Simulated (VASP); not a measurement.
Input of a VASP 6.6.1 run:

File POSCAR:

```
SnTeS
1.0
    3.8970911940      0.0000000000      0.0000000000
   -1.9485455970      3.3749799749      0.0000000000
    0.0000000000      0.0000000000     30.1487448496
Sn S Te
1 1 1
Direct
    0.0000000000      0.0000000000      0.3036964753
    0.3333333333      0.6666666667      0.3508359060
    0.6666666667      0.3333333333      0.2410272891
```

File INCAR.step1:

```
SYSTEM = SnTeS
ALGO = Normal
DIPOL = 0.5 0.5 0.299
EDIFF = 1E-5
EDIFFG = -0.005
ENCUT = 550
GGA = PE
GGA_COMPAT = .FALSE.
IBRION = 2
IDIPOL = 3
ISIF = 3
ISMEAR = -1
LASPH = .TRUE.
LATTICE_CONSTRAINTS = .TRUE. .TRUE. .FALSE.
LCHARG = .FALSE.
LDIPOL = .TRUE.
LREAL = .FALSE.
LWAVE = .TRUE.
NELM = 120
NELMDL = -8
NELMIN = 4
NSW = 100
PREC = Accurate
SIGMA = 0.02
```

The input INCAR.step2:

```
SYSTEM = SnTeS
ALGO = Normal
DIPOL = 0.5 0.5 0.299
EDIFF = 1E-7
EDIFFG = -0.005
ENCUT = 550
GGA_COMPAT = .FALSE.
IBRION = 2
IDIPOL = 3
ISIF = 3
ISMEAR = -1
ISTART = 1
LASPH = .TRUE.
LATTICE_CONSTRAINTS = .TRUE. .TRUE. .FALSE.
LCHARG = .FALSE.
LDIPOL = .TRUE.
LMIXTAU = .TRUE.
LREAL = .FALSE.
LWAVE = .FALSE.
METAGGA = R2SCAN
NELM = 120
NELMIN = 4
NSW = 80
PREC = Accurate
SIGMA = 0.02
```

KPOINTS

```
k-points
0
G
  12 12 1
  0 0 0
```

Potentials or basis: VASP PAW PBE potentials, release 64 (Sn_d, S, Te).

Launch:

```sh
$ cat potpaw_PBE.64/Sn_d/POTCAR potpaw_PBE.64/S/POTCAR potpaw_PBE.64/Te/POTCAR > POTCAR
$ cp INCAR.step1 INCAR
$ mpirun -np 1 vasp_std > vasp.out
$ cp INCAR.step2 INCAR
$ mpirun -np 1 vasp_std > vasp.out
```

Estimate the band gap on the k mesh.

zero (bands 13 and 14 overlap by 0.10 eV).

The path:
| step | energy change (eV) | largest force (eV/Å) | pressure (GPa) | volume (Å³) |
| --- | --- | --- | --- | --- |
| 1 | 0.0000 | 0.3441 | -0.30 | 396.53 |
| 2 | -0.0086 | 0.0817 | 0.06 | 388.60 |
| 3 | -0.0090 | 0.1294 | -0.01 | 389.97 |
| 4 | -0.0110 | 0.1149 | -0.01 | 391.23 |
| 5 | -0.0152 | 0.0494 | 0.00 | 395.03 |
| 6 | -0.0090 | 0.2031 | 0.04 | 402.68 |
| 7 | -0.0156 | 0.0207 | 0.01 | 396.67 |
| 8 | -0.0156 | 0.0162 | 0.01 | 396.36 |
| 9 | -0.0156 | 0.0149 | 0.01 | 396.24 |
| 10 | -0.0156 | 0.0146 | -0.02 | 396.80 |
| 11 | -0.0156 | 0.0052 | 0.00 | 396.51 |
| 12 | -0.0156 | 0.0049 | 0.00 | 396.51 |

Caveat: the relaxation moved the vacuum too, so the length across it says nothing of the material; the PAW data sets were made with another functional, which shifts forces and pressure a little; spin-orbit coupling is left out, which moves the levels of the heavy elements.

The r2SCAN cell relaxation behind this (3 atoms in its input) needed 2 h on one MPI rank of AMD EPYC 9R45 (Zen 5). The host was shared with other jobs, which can slow a run.
